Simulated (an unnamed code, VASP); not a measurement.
## MgCd2SeS2 in VASP and in the unnamed code

Contents of INCAR:

```
SYSTEM = MgCd2SeS2
  ALGO = Normal
  EDIFF = 1E-6
  EDIFFG = -0.01
  ENCUT = 600
  GGA = PE
  IBRION = 2
  ISIF = 3
  ISMEAR = 0
  LASPH = .TRUE.
  LCHARG = .FALSE.
  LREAL = .FALSE.
  LWAVE = .FALSE.
  NELM = 80
  NSW = 100
  PREC = Accurate
  SIGMA = 0.02
```

File KPOINTS:

```
k-points
0
G
  8 8 4
  0 0 0
```

The input POSCAR:

```
MgCd2SeS2
1.0
    3.7619582846      0.0000000000      0.0000000000
    0.0000000000      3.7619582846      0.0000000000
    0.0000000000      0.0000000000     10.6934453205
Mg Cd Se S
1 2 1 2
Direct
    0.0000000000      0.0000000000      0.0000000000
    0.5000000000      0.0000000000      0.6106883160
    0.0000000000      0.5000000000      0.3893116840
    0.5000000000      0.5000000000      0.0000000000
    0.5000000000      0.0000000000      0.3596026534
    0.0000000000      0.5000000000      0.6403973466
```

Input for the unnamed code:

```yaml
crystal:
  lattice:
    - [3.7619582846, 0.0, 0.0]
    - [0.0, 3.7619582846, 0.0]
    - [0.0, 0.0, 10.6934453205]
  atoms:
    - { symbol: Mg, position: [0.0, 0.0, 0.0] }
    - { symbol: Cd, position: [0.5, 0.0, 0.610688316] }
    - { symbol: Cd, position: [0.0, 0.5, 0.389311684] }
    - { symbol: Se, position: [0.5, 0.5, 0.0] }
    - { symbol: S, position: [0.5, 0.0, 0.3596026534] }
    - { symbol: S, position: [0.0, 0.5, 0.6403973466] }
basis:
  ecutwfc: 420
kpoints:
  mp_grid: { grid: [8, 8, 4] }
hamiltonian:
  xc: pbe
scf:
  occupations: { method: gaussian, width: 0.02 }
output:
  forces: true
  stress: true
  eigenvalues: true
  write_density: true
  write_potential: true
  elf: true
  volumetric_format: npy
relax:
  adjacent_minimum: "off"
  f_tol: 0.01
  max_steps: 80
  cell: { stress_tol: 0.05 }
```

Change from the starting cell: species swapped into the Pr2FeSi2Ru type (P-4m2, No. 115).

Alike in both runs: task relaxation of cell and atoms; functional PBE; k mesh 8 × 8 × 4; occupations gaussian, width 0.02 eV; no spin polarisation.

|  | VASP | unnamed code |
| --- | --- | --- |
| version | VASP 6.6.1 | unnamed code |
| potentials or method | VASP PAW PBE potentials, release 64 (Mg, Cd, Se, S) | scalar-relativistic, plane waves, PAW |
| plane-wave cutoff (eV) | 600 | 420 |
| valence electrons in the cell | 44 | 78 |

VASP gave:

- gap on the k mesh at the Fermi level, each at its own relaxed structure (eV): 0.67
- relaxed volume (Å³/atom): 26.06
- relaxed length of the cell vector where the two differ most in proportion (Å): 11.091

Q: What did the unnamed code give for the same quantities?

A: gap on the k mesh at the Fermi level, each at its own relaxed structure (eV): 0.70; relaxed volume (Å³/atom): 26.32; relaxed length of the cell vector where the two differ most in proportion (Å): 11.217.

VASP's potentials hold 44 valence electrons a cell and the unnamed code's 78, so a difference there can come from the potentials and not from the codes.

Run times:

- unnamed code: 278 s of wall time on 1 thread of an Arm Neoverse V1, started by `dft run input.yaml --threads 1 --pin off --max-ram 2560MiB --backend cpu --events-out ev --progress --plain --runs-dir out`.

Each time is that of a single run on a host shared with other jobs, which can slow it. The unnamed code's time covers its whole relaxation, of 7 steps. The unnamed code was a development build. These times show the scale of the cost.
